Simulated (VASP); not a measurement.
# NbH2 (R3m) in VASP: single point with r2SCAN

Aim: the single point of NbH2 with r2SCAN.

Program: VASP 6.6.1. These are calculated values, not measurements. Logs are shortened: lines on timing, memory, paths and dates and some standing lists are left out, and cuts for length are marked.

**1. The cell of the first run**

It takes space group R3m (No. 160, trigonal). Conventional cell: a = 3.227 Å, b = 3.227 Å, c = 7.903 Å, α = 90.00°, β = 90.00°, γ = 120.00°. Nb (site symmetry 3m) has 1 H at 1.38 Å within 1.8 Å. H (site symmetry 3m) has 1 Nb at 1.38 Å within 1.8 Å. Within 2.5 Å of H (site symmetry 3m) lie 4 Nb at 1.90 to 2.27 Å and 6 H at 2.12 to 2.46 Å.

**2. Single point, r2SCAN (shortest bond scaled by 0.7)**

POSCAR reads:

```
NbH2
1.0
    0.0000000000      2.2815000000      2.2815000000
    2.2815000000      0.0000000000      2.2815000000
    2.2815000000      2.2815000000      0.0000000000
Nb H
1 2
Direct
   -0.1125000000      0.0375000000      0.0375000000
    0.3625000000      0.2125000000      0.2125000000
    0.7500000000      0.7500000000      0.7500000000
```

INCAR.step1 reads:

```
ALGO = Normal
EDIFF = 1E-5
ENCUT = 550
GGA = PE
GGA_COMPAT = F
ISMEAR = -1
LASPH = T
LCHARG = F
LREAL = F
LWAVE = T
NBANDS = 14
NELM = 120
PREC = Accurate
SIGMA = 0.05
```

INCAR.step2 reads:

```
ALGO = Normal
EDIFF = 1E-6
ENCUT = 550
GGA_COMPAT = F
ISIF = 2
ISMEAR = -1
ISTART = 1
LASPH = T
LCHARG = F
LMIXTAU = T
LREAL = F
LWAVE = F
METAGGA = R2SCAN
NBANDS = 14
NELM = 120
PREC = Accurate
SIGMA = 0.05
```

KPOINTS reads:

```
k-points
0
Gamma
  11 11 11
```

Potentials or basis: VASP PAW PBE potentials, release 64 (Nb_sv, H).

The run is started by

```
> cat potpaw_PBE.64/Nb_sv/POTCAR potpaw_PBE.64/H/POTCAR > POTCAR
> cp INCAR.step1 INCAR
> mpirun -np 1 vasp_std > vasp.out
> cp INCAR.step2 INCAR
> mpirun -np 1 vasp_std > vasp.out
```

OUTCAR:

```text
EDIFF = 1E-6
   ENCUT = 550
   ISIF = 2
   ISMEAR = -1
   ISTART = 1
   LASPH = T
   LREAL = F
   METAGGA = R2SCAN
   NELM = 120
   PREC = Accurate

 ion  position               nearest neighbor table
   1  0.888  0.038  0.038-   2 1.38   3 1.90   3 1.90   3 1.90
   2  0.362  0.212  0.212-   1 1.38
   3  0.750  0.750  0.750-   1 1.90   1 1.90   1 1.90

  LATTYP: Found a face centered cubic cell.
 ALAT       =     4.5630000000

  Lattice vectors:

 A1 = (   0.0000000000,   2.2815000000,   2.2815000000)
 A2 = (   2.2815000000,   0.0000000000,   2.2815000000)
 A3 = (   2.2815000000,   2.2815000000,   0.0000000000)

Analysis of symmetry for initial positions (statically):
=====================================================================
 Subroutine PRICEL returns:
 Original cell was already a primitive cell.

 Routine SETGRP: Setting up the symmetry group for a
 face centered cubic supercell.

 Subroutine GETGRP returns: Found  6 space group operations
 (whereof  6 operations were pure point group operations)
 out of a pool of 48 trial point group operations.

The static configuration has the point symmetry C_3v.

Analysis of symmetry for dynamics (positions and initial velocities):
=====================================================================
 Subroutine PRICEL returns:
 Original cell was already a primitive cell.

 Routine SETGRP: Setting up the symmetry group for a
 face centered cubic supercell.

 Subroutine GETGRP returns: Found  6 space group operations
 (whereof  6 operations were pure point group operations)
 out of a pool of 48 trial point group operations.

The dynamic configuration has the point symmetry C_3v.

 Subroutine INISYM returns: Found  6 space group operations
 (whereof  6 operations are pure point group operations),
 and found     1 'primitive' translations

----------------------------------------------------------------------------------------

                                     Primitive cell

  volume of cell :      23.7515

  direct lattice vectors                    reciprocal lattice vectors
     0.000000000  2.281500000  2.281500000    -0.219154065  0.219154065  0.219154065
     2.281500000  0.000000000  2.281500000     0.219154065 -0.219154065  0.219154065
     2.281500000  2.281500000  0.000000000     0.219154065  0.219154065 -0.219154065

  length of vectors
     3.226528243  3.226528243  3.226528243     0.379585976  0.379585976  0.379585976

  position of ions in fractional coordinates (direct lattice)
     0.887500000  0.037500000  0.037500000
     0.362500000  0.212500000  0.212500000
     0.750000000  0.750000000  0.750000000

  ion indices of the primitive-cell ions
   primitive index   ion index
                 1           1
                 2           2
                 3           3

----------------------------------------------------------------------------------------

 KPOINTS: k-points

Automatic generation of k-mesh.
 Grid dimensions read from file:
 generate k-points for:   11   11   11

 Generating k-lattice:

  Cartesian coordinates                     Fractional coordinates (reciprocal lattice)
    -0.019923097  0.019923097  0.019923097     0.090909091  0.000000000  0.000000000
     0.019923097 -0.019923097  0.019923097     0.000000000  0.090909091  0.000000000
     0.019923097  0.019923097 -0.019923097     0.000000000  0.000000000  0.090909091

  Length of vectors
     0.034507816  0.034507816  0.034507816

  Shift w.r.t. Gamma in fractional coordinates (k-lattice)
     0.000000000  0.000000000  0.000000000

 Subroutine IBZKPT returns following result:
 ===========================================

 Found    146 irreducible k-points:

 Following reciprocal coordinates:
            Coordinates               Weight
  0.000000  0.000000  0.000000      1.000000
  0.090909  0.000000  0.000000      2.000000
  0.000000  0.090909  0.000000      6.000000
  0.181818  0.000000  0.000000      2.000000
  0.000000  0.181818  0.000000      6.000000
  0.272727  0.000000  0.000000      2.000000
[... 16 lines left out ...]
  0.000000  0.454545  0.090909     12.000000
  0.090909  0.000000  0.454545      6.000000
 [... further k-points ...]
   k-points           NKPTS =    146   k-points in BZ     NKDIM =    146   number of bands    NBANDS=     14
   number of dos      NEDOS =    301   number of ions     NIONS =      3
   total plane-waves  NPLWV =  21952
   dimension x,y,z NGX =    28 NGY =   28 NGZ =   28
   dimension x,y,z NGXF=    56 NGYF=   56 NGZF=   56
   ions per type =               1   2
   NGX,Y,Z   is equivalent  to a cutoff of  14.43, 14.43, 14.43 a.u.
   NGXF,Y,Z  is equivalent  to a cutoff of  28.85, 28.85, 28.85 a.u.
 SYSTEM =  unknown system
   PREC   = accura    normal or accurate (medium, high low for compatibility)
   ISTART =      1    job   : 0-new  1-cont  2-samecut
   ICHARG =      0    charge: 1-file 2-atom 10-const
   ISPIN  =      1    spin polarized calculation?
   LNONCOLLINEAR =      F non collinear calculations
   LSORBIT =      F    spin-orbit coupling
   LASPH  =      T    aspherical Exc in radial PAW
   ENCUT  =  550.0 eV  40.42 Ry    6.36 a.u.   6.17  6.17  6.17*2*pi/ulx,y,z
   NELM   =    120;   NELMIN=  2; NELMDL=  0     # of ELM steps
   EDIFF  = 0.1E-05   stopping-criterion for ELM
   LREAL  =      F    real-space projection
   EDIFFG = 0.1E-04   stopping-criterion for IOM
   NSW    =      0    number of steps for IOM
   IBRION =     -1    ionic relax: 0-MD 1-quasi-New 2-CG
   NFREE  =      0    steps in history (QN), initial steepest desc. (CG)
   ISIF   =      2    stress and relaxation
   ISYM   =      2    0-nonsym 1-usesym 2-fastsym
   POTIM  = 0.5000    time-step for ionic-motion
   TEBEG  =    0.0;   TEEND  =   0.0 temperature during run
   PSTRESS=    0.0 pullay stress
   NELECT =      15.0000    total number of electrons
   NUPDOWN=      -1.0000    fix difference up-down
   EMIN   =  10.00;   EMAX   =-10.00  energy-range for DOS
   EFERMI =   0.00;   METHOD = LEGACY
   ISMEAR =    -1;   SIGMA  =   0.05  broadening in eV -4-tet -1-fermi 0-gaus
   EFERMI_NEDOS =   21; number of points for ismear=-14 and -15
   IALGO  =     38    algorithm
   IMIX   =      4    mixing-type and parameters
     AMIX     =   0.40;   BMIX     =  1.00
     AMIX_MAG =   1.60;   BMIX_MAG =  1.00
  volume/ion in A,a.u.               =       7.92        53.43
  Fermi-wavevector in a.u.,A,eV,Ry     =   1.404564  2.654241 26.841563  1.972799
  Thomas-Fermi vector in A             =   2.527113
   LORBIT       =      0    0 simple, 1 ext, 2 COOP (PROOUT), +10 PAW based schemes
   METAGGA = R2SCAN    functional components
   LHFCALC =     F    Hartree Fock is set to
   AEXX    =    0.0000 exact exchange contribution
   IVDW    =     0    specifies the selected vdW correction
   LEPSILON=     F    determine dielectric tensor
   LRPA    =     F    only Hartree local field effects (RPA)
 non-spin polarized calculation
  energy-cutoff  :      550.00
  volume of cell :       23.75
 maximum number of plane-waves:       725
 NGX is ok and might be reduce to    28
   NGX = 13   NGY = 13   NGZ = 13

 number of electron      15.0000000 magnetization

 Free energy of the ion-electron system (eV)
  ---------------------------------------------------
  ext. energy  EPLUGINS =         0.00000000
  ---------------------------------------------------
  free energy    TOTEN  =       -30.33614897 eV

  energy without entropy =      -30.32698056  energy(sigma->0) =      -30.33156477

 E-fermi :   9.8012     XC(G=0): -12.8412

 val. band max:        9.7938754751   @ k =   0.1818   0.0000   0.3636
 cond. band min:       9.8015440098   @ k =   0.3636   0.2727   0.0909
 fundamental gap:      0.0076685347
 Fermi energy:         9.8012208814

 k-point     1 :       0.0000    0.0000    0.0000
  band No.  band energies     occupation
      1     -47.3300      2.00000
      2     -22.7740      2.00000
      3     -22.3143      2.00000
      4     -22.3143      2.00000
      5      -0.9955      2.00000
      6       4.7093      2.00000
      7       8.7335      2.00000
      8       8.7335      2.00000
      9      11.2074      0.00000
     10      11.2074      0.00000
     11      13.0595      0.00000
     12      21.6803      0.00000
     13      24.1238      0.00000
     14      24.1238      0.00000

 k-point     2 :       0.0909    0.0000    0.0000
  band No.  band energies     occupation
      1     -47.3223      2.00000
      2     -22.8385      2.00000
      3     -22.3216      2.00000
      4     -22.3216      2.00000
      5      -0.7280      2.00000
      6       4.4038      2.00000
      7       8.8593      2.00000
      8       8.8593      2.00000
      9      11.1082      0.00000
     10      11.1082      0.00000
     11      13.6475      0.00000
     12      20.6562      0.00000
     13      24.5735      0.00000
     14      24.5735      0.00000

 k-point     3 :       0.0000    0.0909    0.0000
  band No.  band energies     occupation
      1     -47.3227      2.00000
      2     -22.7902      2.00000
      3     -22.3672      2.00000
      4     -22.3214      2.00000
      5      -0.7763      2.00000
      6       4.6063      2.00000
      7       8.5358      2.00000
      8       8.8398      2.00000
      9      11.0878      0.00000
     10      11.1265      0.00000
     11      13.7575      0.00000
     12      21.1544      0.00000
     13      23.7053      0.00000
     14      24.5757      0.00000
[... 324 lines left out ...]
 k-point    23 :       0.0000    0.4545    0.0909
  band No.  band energies     occupation
      1     -47.2382      2.00000
      2     -23.1457      2.00000
      3     -22.7394      2.00000
      4     -22.4261      2.00000
      5       1.4359      2.00000
      6       4.0199      2.00000
      7       8.4364      2.00000
      8       8.8522      2.00000
      9      11.8089      0.00000
     10      12.6434      0.00000
     11      16.6560      0.00000
     12      17.2001      0.00000
     13      20.4870      0.00000
     14      23.4519      0.00000

 k-point    24 :       0.0909    0.0000    0.4545
  band No.  band energies     occupation
      1     -47.2384      2.00000
      2     -23.1043      2.00000
      3     -22.7904      2.00000
      4     -22.4156      2.00000
      5       1.4516      2.00000
      6       3.9953      2.00000
      7       8.3345      2.00000
      8       8.9767      2.00000
      9      11.6266      0.00000
     10      12.7604      0.00000
     11      16.5773      0.00000
     12      17.2930      0.00000
     13      20.7726      0.00000
     14      23.2158      0.00000

 [... further k-points ...]

------------------------ aborting loop because EDIFF is reached ----------------------------------------

  FORCE on cell =-STRESS in cart. coord.  units (eV):
  Direction    XX          YY          ZZ          XY          YZ          ZX
  --------------------------------------------------------------------------------------
  -------------------------------------------------------------------------------------
  Total        3.6415081      3.6415081      3.6415081     -3.9142935      3.9142935     -3.9142935
  in kB      245.6407691    245.6407691    245.6407691   -264.0417175    264.0417175   -264.0417175
  external PRESSURE =     245.6407691 kB  Pullay stress =       0.0000000 kB

 VOLUME and BASIS-vectors are now :
 -----------------------------------------------------------------------------
  energy-cutoff  :      550.00
  volume of cell :       23.75
      direct lattice vectors                 reciprocal lattice vectors
     0.000000000  2.281500000  2.281500000    -0.219154065  0.219154065  0.219154065
     2.281500000  0.000000000  2.281500000     0.219154065 -0.219154065  0.219154065
     2.281500000  2.281500000  0.000000000     0.219154065  0.219154065 -0.219154065

 POSITION                                       TOTAL-FORCE (eV/Angst)
 -----------------------------------------------------------------------------------
      0.17111      2.11039      2.11039        -6.705485      6.705485      6.705485
      0.96964      1.31186      1.31186         6.297303     -6.297303     -6.297303
      3.42225      3.42225      3.42225         0.408182     -0.408182     -0.408182
 -----------------------------------------------------------------------------------
    total drift:                                0.000015     -0.000015     -0.000015

  FREE ENERGIE OF THE ION-ELECTRON SYSTEM (eV)
  ---------------------------------------------------
  free  energy   TOTEN  =       -30.3361489696 eV

  energy  without entropy=      -30.3269805621  energy(sigma->0) =      -30.33156477
```

Run time: 2.2 min. Hardware: 1 thread of Intel Xeon 6975P-C (Granite Rapids), shared host; peak memory 0.2 GiB.

Results:

```yaml
Free_energy: -30.3361 eV
Pressure: 24.6 GPa
Largest_force: 11.614 eV/Å
Band_gap_on_the_k_mesh: zero (an odd number of electrons rules out a gap without spin polarisation)
```

Forces on the atoms (eV/Å):
```
Nb  -6.705  6.705  6.705
H    6.297 -6.297 -6.297
H    0.408 -0.408 -0.408
```

Caveat: the cell differs from its parent crystal (shortest bond scaled by 0.7); the cell stands under pressure; the PAW data sets were made with another functional, which shifts forces and pressure a little.
